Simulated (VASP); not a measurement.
Crystal: FeCo3.

```
CELL_PARAMETERS angstrom
3.53570 0.00000 0.00000
0.00000 3.53570 0.00000
0.00000 0.00000 3.53570
ATOMIC_POSITIONS crystal
Fe 0.00000 0.00000 0.00000
Co 0.50000 0.50000 0.00000
Co 0.50000 0.00000 0.50000
Co 0.00000 0.50000 0.50000
```

Base run:

* Program: VASP 6.6.1
* Functional: PBEsol
* Potentials or basis: VASP PAW PBE potentials, release 64 (Fe, Co)
* Cutoff: 520 eV
* k mesh: 10 × 10 × 10
* Occupations: gaussian, width 0.1 eV
* Spin: collinear spin, ferromagnetic start
* Starting moments: [2.85, 1.83, 1.83, 1.83] μB

Its results: pressure -8.5 GPa; net moment 7.43 μB per cell; site moments Fe +2.58; Co +1.62 μB.

The run is repeated on the same cell with these changes: k mesh from 10 × 10 × 10 to 12 × 12 × 12; moments at the start from [2.85, 1.83, 1.83, 1.83] to [0.5, 0.5, 0.5, 0.5]. What comes out?

Pressure -20.9 GPa; net moment -2.52 μB per cell; site moments Fe +0.64; Co -1.07 μB.

Caveats: the cell stands under tension; the PAW data sets were made with another functional, which shifts forces and pressure a little.

Timing: of two timed runs behind this (PBEsol single point; inputs of 4 atoms), the shorter took 1.7 min of wall time and the longer 14 min, on one MPI rank of Intel Xeon Platinum 8259CL (Skylake/Cascade Lake) or Intel Xeon Platinum 8559C (Emerald Rapids). Launch command: `mpirun -np 1 vasp_std > vasp.out`. The hosts were shared with other jobs.
